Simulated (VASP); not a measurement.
Input of a VASP 6.6.1 run:

File INCAR:

```
SYSTEM = Cl
ALGO = Normal
EDIFF = 1E-6
ENCUT = 400
GGA = PE
GGA_COMPAT = .False.
ISIF = 2
ISMEAR = -1
IVDW = 12
LASPH = .True.
LCHARG = .False.
LREAL = .False.
LWAVE = .False.
NBANDS = 70
NELM = 120
PREC = Accurate
SIGMA = 0.05
```

File KPOINTS:

```
k-points
0
Gamma
  1 1 1
  0 0 0
```

The input POSCAR:

```
Cl
1.0
    7.8297350000      0.0000000000      0.0000000000
    0.0000000000      7.8297350000      0.0000000000
    0.0000000000      0.0000000000      7.8297350000
Cl
16
Direct
    0.1807724016      0.9210656555      0.1108849789
    0.2806225243      0.7587102245     -0.0782018804
    0.5774652654      1.0058067099      0.9056500635
    0.7186833271      0.8037947644      0.8088524069
    0.1918966606      0.2051410424      0.5214352721
    0.4666186020      0.2266232510      0.5267228073
    1.0699851272      0.4629786321      0.8833376864
    0.8774115599      0.2934709795      0.9520628731
    0.8436684000      0.8505140979      0.2770591853
    0.8844616069      0.6005950393      0.2645300256
    0.3771264289      0.5891770283      0.3918651142
    0.2332007405      0.7999249017      0.4641025526
    0.8630943448      0.2519370068      0.5653448041
    0.8450222134      0.2598683097      0.2696132117
    0.3707277449      0.3032414252      1.0724117738
    0.4967345638      0.4668612667      0.9232879529
```

Potentials or basis: VASP PAW PBE potentials, release 64 (Cl).

The run is started by

```console
$ cat potpaw_PBE.64/Cl/POTCAR > POTCAR
$ mpirun -np 1 vasp_gam > vasp.out
```

(1) Predict the pressure.

(2) Predict the largest force.

(3) What does it give for the dispersion energy per atom?

Answers

(1) -1.1 GPa.

(2) 1.715 eV/Å.

(3) -0.144 eV.

Caveat: the k points lie up to 0.80 Å⁻¹ apart, too coarse for converged energies, forces and pressures.

Timing: the PBE+D3(BJ) single point behind this (16 atoms in its input) needed 40 s of wall time on one MPI rank of Intel Xeon (Emerald Rapids). The host was shared, so the time is rough.
